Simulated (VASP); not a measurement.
Here is a VASP 6.6.1 calculation.

File INCAR:

```
SYSTEM = GaAs
PREC = Accurate ; ENCUT = 500
EDIFF = 1E-6 ; ISMEAR = 0
SIGMA = 0.01 ; LREAL = .False.
LASPH = .True. ; NELM = 120
ALGO = Normal ; ISIF = 2
LWAVE = .False. ; LCHARG = .False.
GGA = PE ; NBANDS = 16
GGA_COMPAT = .False.
```

File KPOINTS:

```
Automatic mesh
0
Gamma
  16 16 16
  0 0 0
```

File POSCAR:

```
GaAs
1.0
    0.0000000000      2.8330850955      2.8330850955
    2.8330850955      0.0000000000      2.8330850955
    2.8330850955      2.8330850955      0.0000000000
Ga As
1 1
Direct
    0.0000000000      0.0000000000      0.0000000000
    0.2500000000      0.2500000000      0.2500000000
```

Potentials or basis: VASP PAW PBE potentials, release 64 (Ga_d, As).

The run is started by

```bash
$ cat potpaw_PBE.64/Ga_d/POTCAR potpaw_PBE.64/As/POTCAR > POTCAR
$ mpirun -np 1 vasp_std > vasp.out
```

Q: What does it give for the pressure?

A: 3.0 GPa.

Q: Estimate the band gap on the k mesh.

A: 0.47 eV.

Caveat: semilocal functionals underestimate gaps, and a narrow one can read as zero.

The PBE single point behind this (2 atoms in its input) needed 92 s on one MPI rank of Intel Xeon 8481C. The host was shared with other jobs.
